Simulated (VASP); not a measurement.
**C: single point with PBEsol+D3(BJ)**

The system is C, a slab with vacuum.

```xyz
2
Lattice="2.4584 0.0000 0.0000 -1.2292 2.1290 0.0000 0.0000 0.0000 22.7978" Properties=species:S:1:pos:R:3 pbc="T T T"
C     2.4584    0.0000   14.8679
C     0.0000    1.4193   14.8933
```

```yaml
Program: VASP 6.6.1
Task: single point
Functional: PBEsol
Dispersion: D3(BJ)
Potentials_or_basis: VASP PAW PBE potentials, release 64 (C)
Cutoff: 520 eV
k_mesh: 15 × 15 × 1
Occupations: gaussian, width 0.04 eV
Spin: no spin polarisation
```

```json
{
 "Largest force": "0.429 eV/Å",
 "Band gap on the k mesh": "zero (filled and empty bands touch)",
 "Dispersion energy per atom": "-0.049 eV"
}
```

Forces on the atoms (eV/Å):
```
C    0.000  0.000  0.429
C    0.000  0.000 -0.429
```

Levels at points of the mesh, in eV from the Fermi level:
```tsv
k point	band 1	band 2	band 3	band 4	band 5	band 6	band 7	band 8
(0.00, 0.00, 0.00)	-19.56	-7.71	-3.00	-3.00	3.37	4.16	4.36	5.02
```

It took 63 s on 1 thread of Intel Xeon 8481C (shared host), peak memory 0.23 GiB.

Caveat: the PAW data sets were made with another functional, which shifts forces and pressure a little.
